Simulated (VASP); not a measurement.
Here is a VASP 6.6.1 calculation.

INCAR

```
PREC = Accurate ; ENCUT = 520
EDIFF = 1E-6 ; ISMEAR = 0
SIGMA = 0.02 ; LREAL = F
LASPH = T ; NELM = 80
ALGO = Normal ; ISIF = 2
LWAVE = F ; LCHARG = F
GGA = PE ; NBANDS = 66
```

Contents of KPOINTS:

```
regular mesh
0
Gamma
  8 8 2
```

The input POSCAR:

```
InGa5P6
1.0
    3.9406927000      0.0000000000      0.0000000000
    0.0000000000      3.9406927000      0.0000000000
    0.0000000000      0.0000000000     16.7971366000
In Ga P
1 5 6
Direct
    0.5000000000      0.5000000000      0.5000000000
    0.0000000000      0.0000000000      0.6754850000
    0.0000000000      0.0000000000      0.3245150000
    0.5000000000      0.5000000000      0.1621910000
    0.0000000000      0.0000000000      0.0000000000
    0.5000000000      0.5000000000      0.8378090000
    0.5000000000      0.0000000000      0.4048240000
    0.0000000000      0.5000000000      0.2432940000
    0.5000000000      0.0000000000      0.0810860000
    0.0000000000      0.5000000000      0.9189140000
    0.5000000000      0.0000000000      0.7567060000
    0.0000000000      0.5000000000      0.5951760000
```

Potentials or basis: VASP PAW PBE potentials, release 64 (In_d, Ga_d, P).

Run with:

```console
$ cat potpaw_PBE.64/In_d/POTCAR potpaw_PBE.64/Ga_d/POTCAR potpaw_PBE.64/P/POTCAR > POTCAR
$ mpirun -np 1 vasp_std > vasp.out
```

Question: Predict the largest force.

Answer: 0.005 eV/Å.

Question: Estimate the pressure.

Answer: 0.0 GPa.

Forces in eV/Å, atoms in the order of the input:
```
In   0.000  0.000  0.000
Ga   0.000  0.000  0.000
Ga   0.000  0.000  0.000
Ga   0.000  0.000  0.001
Ga   0.000  0.000  0.000
Ga   0.000  0.000 -0.001
P    0.000  0.000  0.005
P    0.000  0.000 -0.001
P    0.000  0.000  0.000
P    0.000  0.000  0.000
P    0.000  0.000  0.001
P    0.000  0.000 -0.005
```

Timing: the PBE single point behind this (12 atoms in its input) took 13 min (wall time) on one MPI rank of Intel Xeon 8481C. The host was shared with other jobs, which can slow a run.
